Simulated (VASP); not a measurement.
Set up this calculation in VASP 6.6.1, as the native input.

```yaml
Task: single point
Functional: PBEsol
Potentials_or_basis: VASP PAW PBE potentials, release 64 (Si, Ni_sv_GW)
Cutoff: 690 eV
k_mesh: 12 × 12 × 10
Occupations: gaussian, width 0.15 eV
Spin: no spin polarisation
Dipole_correction: no
Further_INCAR_settings: ALGO = Normal; EDIFF = 1e-06; NBANDS = 49
```

The structure of SiNi2 lies in POSCAR:

```
SiNi2
1.0
    3.8684636248      0.0000000000      0.0000000000
   -1.9342318124      3.3501877727      0.0000000000
    0.0000000000      0.0000000000      4.9169852794
Si Ni
2 4
Direct
    0.3333333333      0.6666666667      0.7500000000
    0.6666666667      0.3333333333      0.2500000000
    0.0000000000      0.0000000000     -0.0533863709
    0.0000000000      0.0000000000      0.5533863709
    0.3333333333      0.6666666667      0.2500000000
    0.6666666667      0.3333333333      0.7500000000
```

This cell differs from its parent crystal: atoms displaced along a vibrational mode.

One way to write it, as run:

INCAR

```
SYSTEM = SiNi2
PREC     = Accurate       ! precision mode
ENCUT    = 690            ! plane-wave cutoff, eV
EDIFF    = 1E-6           ! SCF threshold, eV
ISMEAR   = 0              ! smearing method
SIGMA    = 0.15           ! smearing width, eV
LREAL    = .False.        ! projectors in reciprocal space
LASPH    = .True.         ! aspherical terms in the spheres
NELM     = 120            ! most SCF steps
ALGO     = Normal         ! electronic algorithm
ISIF     = 2              ! what is computed and relaxed
LWAVE    = .False.        ! write WAVECAR
LCHARG   = .False.        ! write CHGCAR
GGA      = PS             ! functional
NBANDS   = 49             ! bands
GGA_COMPAT= .False.
```

KPOINTS

```
regular mesh
0
Gamma
  12 12 10
  0 0 0
```

Potentials or basis: VASP PAW PBE potentials, release 64 (Si, Ni_sv_GW).

Command:

```sh
$ cat potpaw_PBE.64/Si/POTCAR potpaw_PBE.64/Ni_sv_GW/POTCAR > POTCAR
$ mpirun -np 1 vasp_std > vasp.out
```

It gave:

```json
{"Pressure": "13.4 GPa", "Largest force": "8.920 eV/Å", "Band gap on the k mesh": "zero (bands 40 and 41 overlap by 3.26 eV)"}
```

Caveat: the cell differs from its parent crystal (atoms displaced along a vibrational mode); the stress differs along the axes, from 6 to 28 GPa; the PAW data sets were made with another functional, which shifts forces and pressure a little.

It took 7.4 min on 1 thread of Intel(R) Xeon(R) 6975P-C (Granite Rapids) (shared host), peak memory 0.55 GiB.
